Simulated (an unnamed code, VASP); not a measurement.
One calculation of W, two programs

```
W
1.0
     2.71471    0.00000    0.00000
    -0.90490    2.55945    0.00000
     0.00000    0.00000   24.86620
W
5
Direct
  0.00000 0.00000 0.32463
  0.50000 0.50000 0.41065
  0.00000 0.00000 0.50000
  0.50000 0.50000 0.58935
  0.00000 0.00000 0.67537
```

Alike in both runs: functional LDA; k mesh 16 × 16 × 1; occupations fermi-dirac, width 0.05 eV; no spin polarisation.

The unnamed code relaxed the structure, and its values are those at the end. VASP's run is a single point on that final structure, the one shown.

|  | VASP | unnamed code |
| --- | --- | --- |
| version | VASP 6.6.1 | unnamed code |
| potentials or method | VASP PAW LDA potentials, release 64 (W_sv), cutoff 520 eV | all-electron LAPW, scalar-relativistic |

VASP gave:

| Property | Result |
| --- | --- |
| rms of the force components (eV/Å) | 0.037 |

Question: Which values does the unnamed code return?

Answer: rms of the force components (eV/Å): 0.002.

LDA's correlation is that of Perdew and Zunger in VASP and of Perdew and Wang (1992) in the unnamed code. The unnamed code ran all-electron here, and VASP with PAW potentials.

Spin-orbit coupling is off throughout.

Run times:

|  | unnamed code | VASP |
| --- | --- | --- |
| wall time | 12 min | not given |
| run on | 2 threads | 2 cores (one MPI rank each) |
| processor | Intel Xeon Platinum 8488C (Sapphire Rapids) | AMD EPYC 9R45 (Zen 5) |
| launch command | `dft run input.yaml --threads 2 --pin off --max-ram 4096MiB --backend cpu --events-out ev --progress --plain --runs-dir out` | `mpirun -np 2 vasp_std > vasp.out` |

Each time is that of a single run on a host shared with other jobs, which can slow it. The unnamed code's time covers its whole relaxation, of 2 steps. The unnamed code was a development build.
